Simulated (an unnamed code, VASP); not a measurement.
One calculation of SiO2, two programs

Contents of INCAR:

```
PREC = Accurate
ENCUT = 600
EDIFF = 1E-6
ISMEAR = 0
SIGMA = 0.05
LREAL = False
LASPH = True
NELM = 120
ALGO = Normal
ISIF = 2
LWAVE = False
LCHARG = False
GGA = PE
NBANDS = 25
GGA_COMPAT = False
```

File KPOINTS:

```
regular mesh
0
Gamma
  6 6 6
```

POSCAR

```
SiO2
1.0
   -2.5133693064      2.5133693064      3.6893905427
    2.5133693064     -2.5133693064      3.6893905427
    2.5133693064      2.5133693064     -3.6893905427
Si O
2 4
Direct
    0.0000000000      0.0000000000      0.0000000000
    0.7500000000      0.2500000000      0.5000000000
    0.9700544995      0.6595939186      0.8565858057
    0.3750000000      0.2170112748      0.3420112748
    0.7829887252      0.1250000000      0.1579887252
    0.8750000000      0.0329887252      0.6579887252
```

Input for the unnamed code:

```yaml
crystal:
  lattice:
    - [-2.5133693064, 2.5133693064, 3.6893905427]
    - [2.5133693064, -2.5133693064, 3.6893905427]
    - [2.5133693064, 2.5133693064, -3.6893905427]
  atoms:
    - { symbol: Si, position: [0.0, 0.0, 0.0] }
    - { symbol: Si, position: [0.75, 0.25, 0.5] }
    - { symbol: O, position: [0.9700544995, 0.6595939186, 0.8565858057] }
    - { symbol: O, position: [0.375, 0.2170112748, 0.3420112748] }
    - { symbol: O, position: [0.7829887252, 0.125, 0.1579887252] }
    - { symbol: O, position: [0.875, 0.0329887252, 0.6579887252] }
basis:
  ecutwfc: 420
kpoints:
  mp_grid: { grid: [6, 6, 6] }
hamiltonian:
  xc: pbe
scf:
  occupations: { method: gaussian, width: 0.05 }
output:
  forces: true
  stress: true
  eigenvalues: true
```

Alike in both runs: task single point; functional PBE; k mesh 6 × 6 × 6; occupations gaussian, width 0.05 eV; no spin polarisation.

```csv
,VASP,unnamed code
version,VASP 6.6.1,unnamed code
potentials or method,"VASP PAW PBE potentials, release 64 (Si, O)","scalar-relativistic, plane waves, PAW"
plane-wave cutoff (eV),600,420
valence electrons in the cell,32,32
```

|  | VASP | unnamed code | unnamed code less VASP |
| --- | --- | --- | --- |
| gap on the k mesh at the Fermi level (eV) | 5.62 | 5.62 | 0.000 |
| least direct gap on the mesh (eV) | 5.62 | 5.62 | 0.000 |
| pressure (GPa) | 3.5 | 3.7 | +0.15 |
| traceless stress, the component that is largest in VASP (GPa) | -4.98 | -4.95 | +0.036 |
| rms of the force components (eV/Å) | 2.652 | 2.641 | -0.0109 |

Atom by atom the forces differ by 0.020 eV/Å (rms over components). With one functional, cell and mesh, what is left measures potentials, basis and numerics.

Time and hardware:

- unnamed code: 17 s of wall time on 1 thread of an Arm Neoverse V2, started by `dft run input.yaml --threads 1 --pin off --max-ram 2560MiB --backend cpu --events-out ev --progress --plain --runs-dir out`.

Each time is that of a single run on a shared host, so it is rough. A run may also have computed things that aren't shown. The unnamed code was a development build. These times show the scale of the cost.
